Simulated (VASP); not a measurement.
ZrAl3Si3, 7 atoms in the cell. It takes space group Pm-3m (No. 221, cubic). Conventional cell: a = 4.819 Å, b = 4.819 Å, c = 4.819 Å, α = 90.00°, β = 90.00°, γ = 90.00°. Zr (site symmetry m-3m) has 6 Si at 2.41 Å within 3.2 Å. Within 3.2 Å of Al (site symmetry 4/mmm) lie 4 Si at 2.41 Å. Si (site symmetry 4/mmm) has 2 Zr at 2.41 Å and 4 Al at 2.41 Å within 3.2 Å. 

```yaml
Program: VASP 6.6.1
Task: single point
Functional: PBE
Potentials_or_basis: VASP PAW PBE potentials, release 64 (Zr_sv, Al, Si)
Cutoff: 500 eV
k_mesh: 4 × 4 × 4
Occupations: gaussian, width 0.1 eV
Spin: no spin polarisation
Dipole_correction: no
Further_INCAR_settings: ALGO = Normal; EDIFF = 1e-06; NBANDS = 26
```

Potentials or basis: VASP PAW PBE potentials, release 64 (Zr_sv, Al, Si).

Command:

```bash
$ cat potpaw_PBE.64/Zr_sv/POTCAR potpaw_PBE.64/Al/POTCAR potpaw_PBE.64/Si/POTCAR > POTCAR
$ mpirun -np 1 vasp_std > vasp.out
```

Hardware: 1 thread of Intel(R) Xeon(R) Platinum 8259CL CPU @ 2.50GHz (Skylake/Cascade Lake), with other jobs on the host.

Problem. How long does it take, and how much memory?

Solution. Run time: 35 s on 1 thread of Intel(R) Xeon(R) Platinum 8259CL CPU @ 2.50GHz (Skylake/Cascade Lake), on a shared host, peak memory 0.2 GiB. Counts: scf iterations 14, k points 10.
